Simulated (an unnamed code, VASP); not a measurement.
**One calculation of GaSb, two programs**

INCAR

```
PREC = Accurate
ENCUT = 520
EDIFF = 1E-7
ISMEAR = 0
SIGMA = 0.15
LREAL = False
LASPH = True
NELM = 80
ALGO = Normal
ISIF = 2
LWAVE = False
LCHARG = False
GGA = PS
NBANDS = 16
```

File KPOINTS:

```
Automatic mesh
0
Gamma
  18 18 18
```

Contents of POSCAR:

```
GaSb
1.0
    0.0000000000      3.2083948021      2.9028333923
    3.2083948021      0.0000000000      2.9028333923
    3.2083948021      3.2083948021      0.0000000000
Ga Sb
1 1
Direct
    0.0000000000      0.0000000000      0.0000000000
    0.7500000000      0.7500000000      0.7500000000
```

Input for the unnamed code:

```yaml
crystal:
  lattice:
    - [0.0, 3.2083948021, 2.9028333923]
    - [3.2083948021, 0.0, 2.9028333923]
    - [3.2083948021, 3.2083948021, 0.0]
  atoms:
    - { symbol: Ga, position: [0.0, 0.0, 0.0] }
    - { symbol: Sb, position: [0.75, 0.75, 0.75] }
basis:
  ecutwfc: 420
kpoints:
  mp_grid: { grid: [18, 18, 18] }
hamiltonian:
  xc: pbesol
scf:
  occupations: { method: gaussian, width: 0.15 }
output:
  forces: true
  stress: true
  eigenvalues: true
```

Change from the starting cell: strain +0.050 along x and y, -0.050 along z, atoms carried along.

Alike in both runs: task single point; functional PBEsol; k mesh 18 × 18 × 18; occupations gaussian, width 0.15 eV; no spin polarisation.

|  | VASP | unnamed code |
| --- | --- | --- |
| version | VASP 6.6.1 | unnamed code |
| potentials or method | VASP PAW PBE potentials, release 64 (Ga_d, Sb) | scalar-relativistic, plane waves, PAW |
| plane-wave cutoff (eV) | 520 | 420 |
| valence electrons in the cell | 18 | 28 |

VASP gave:

```
gap on the k mesh at the Fermi level (eV)                     : 0.01
least direct gap on the mesh (eV)                             : 0.45
pressure (GPa)                                                : -2.1
traceless stress, the component that is largest in VASP (GPa) : 2.34
```

Q: Which values does the unnamed code return?

A: gap on the k mesh at the Fermi level (eV): 0.01; least direct gap on the mesh (eV): 0.45; pressure (GPa): -2.2; traceless stress, the component that is largest in VASP (GPa): 2.34.

VASP's potentials were made for PBE, not for PBEsol. VASP's potentials hold 18 valence electrons a cell and the unnamed code's 28, so a difference there can come from the potentials and not from the codes.

Spin-orbit coupling is off throughout.

Cost of the runs:

|  | unnamed code | VASP |
| --- | --- | --- |
| wall time | 11 s | not given |
| run on | 2 threads | 1 core |
| processor | Intel Xeon 6975P-C (Granite Rapids) | Intel Xeon 8259CL |
| launch command | `dft run input.yaml --threads 2 --pin off --max-ram 5120MiB --backend cpu --events-out ev --progress --plain --runs-dir out` | `mpirun -np 1 vasp_std > vasp.out` |

Each time is that of a single run on a shared host, so it is rough. A run may also have computed things that aren't shown. The unnamed code was a development build. These times show the scale of the cost.
